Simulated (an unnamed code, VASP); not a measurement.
# One calculation of Mo2H3, two programs

Contents of INCAR:

```
  PREC = Accurate
  ENCUT = 600
  EDIFF = 1E-7
  ISMEAR = 0
  SIGMA = 0.1
  LREAL = False
  LASPH = True
  NELM = 80
  ALGO = Normal
  ISIF = 3
  LWAVE = False
  LCHARG = False
  GGA = PE
  IBRION = 2
  NSW = 90
  EDIFFG = -0.04
```

File KPOINTS:

```
Automatic mesh
0
Gamma
  6 6 4
```

File POSCAR:

```
Mo2H3
1.0
    3.3253323900      0.0000000000      0.0000000000
   -1.6626661900      2.8798223200      0.0000000000
    0.0000000000      0.0000000000      5.2857139400
H Mo
3 2
Direct
    0.6666666700      0.3333333300      0.3538852000
    0.3333333300      0.6666666700      0.6461148000
    0.0000000000      0.0000000000      0.0000000000
    0.6666666700      0.3333333300      0.7505942000
    0.3333333300      0.6666666700      0.2494058000
```

Input for the unnamed code:

```yaml
crystal:
  lattice:
    - [3.32533239, 0.0, 0.0]
    - [-1.66266619, 2.87982232, 0.0]
    - [0.0, 0.0, 5.28571394]
  atoms:
    - { symbol: H, position: [0.66666667, 0.33333333, 0.3538852] }
    - { symbol: H, position: [0.33333333, 0.66666667, 0.6461148] }
    - { symbol: H, position: [0.0, 0.0, 0.0] }
    - { symbol: Mo, position: [0.66666667, 0.33333333, 0.7505942] }
    - { symbol: Mo, position: [0.33333333, 0.66666667, 0.2494058] }
basis:
  ecutwfc: 420
kpoints:
  mp_grid: { grid: [6, 6, 4] }
hamiltonian:
  xc: pbe
scf:
  occupations: { method: gaussian, width: 0.1 }
  lower_state_search: "off"
output:
  forces: true
  stress: true
  eigenvalues: true
relax:
  adjacent_minimum: "off"
  f_tol: 0.04
  max_steps: 70
  cell: { stress_tol: 0.4 }
```

Change from the starting cell: species swapped into the Dy2O3 type (P-3m1, No. 164).

Alike in both runs: task relaxation of cell and atoms; functional PBE; k mesh 6 × 6 × 4; occupations gaussian, width 0.1 eV; no spin polarisation.

```csv
,VASP,unnamed code
version,VASP 6.6.1,unnamed code
potentials or method,"VASP PAW PBE potentials, release 64 (H, Mo_sv), cutoff 600 eV","scalar-relativistic, plane waves, PAW"
valence electrons in the cell,31,31
```

```tsv
	VASP	unnamed code	unnamed code less VASP
gap on the k mesh at the Fermi level, each at its own relaxed structure (eV)	none	none	-
relaxed volume (Å³/atom)	7.81	7.80	-0.013
relaxed length of the cell vector where the two differ most in proportion (Å)	3.016	3.014	-0.0029
```

A gap of «none» marks a metal or a gap that the smearing closes.

The k mesh is coarse, so the values compare programs but aren't converged. Noted on VASP's run: the volume moved by over 15 %.

How long it took:

- unnamed code: 12 s of wall time on 1 thread of an Intel Xeon Platinum 8259CL (Skylake/Cascade Lake), started by `dft run input.yaml --threads 1 --pin off --max-ram 2560MiB --backend cpu --events-out ev --progress --plain --runs-dir out`.

Each run was timed once on a shared host, so it is rough. The unnamed code's time covers its whole relaxation, of 7 steps. The unnamed code was a development build.
